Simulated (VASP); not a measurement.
A run of VASP 6.6.1 is set up as follows.

Contents of INCAR:

```
  ALGO = Normal
  EDIFF = 1E-8
  ENCUT = 520
  GGA = PE
  ISIF = 2
  ISMEAR = -1
  LASPH = T
  LCHARG = F
  LEFG = T
  LREAL = F
  LWAVE = F
  NBANDS = 12
  NELM = 60
  PREC = Accurate
  SIGMA = 0.05
```

KPOINTS

```
k-points
0
Gamma
  19 19 10
```

POSCAR

```
N
1.0
    1.8392594011      0.0000000000      0.0000000000
   -0.9196297006      1.5928453655      0.0000000000
    0.0000000000      0.0000000000      7.6475803133
N
2
Direct
    0.3333333333      0.6666666667      0.2500000000
    0.6666666667      0.3333333333      0.7500000000
```

Potentials or basis: VASP PAW PBE potentials, release 64 (N).

Run with:

```bash
$ cat potpaw_PBE.64/N/POTCAR > POTCAR
$ mpirun -np 1 vasp_std > vasp.out
```

Q: What does it give for the band gap on the k mesh?

A: Zero (bands 5 and 6 overlap by 11.79 eV).

Q: Predict the pressure.

A: 15.3 GPa.

Stress tensor (GPa, compression positive):
```
23.08  0.00  0.00
 0.00 23.08  0.00
 0.00  0.00 -0.12
```

Caveat: the cell differs from its parent crystal (x and y stretched by -4 %, z held); the stress differs along the axes, from -0 to 23 GPa; without QUAD_EFG the Cq values of the log hold for a quadrupole moment of 1 mb, not for the nuclei; this functional lacks dispersion, which binds layers or chains, so the pressure and a relaxed spacing across them are unreliable.

Time and hardware: the VASP run behind this (2 atoms in its input) took 21 s of wall time on one MPI rank of Intel Xeon 6975P-C (Granite Rapids). The host was shared, so the time is rough.
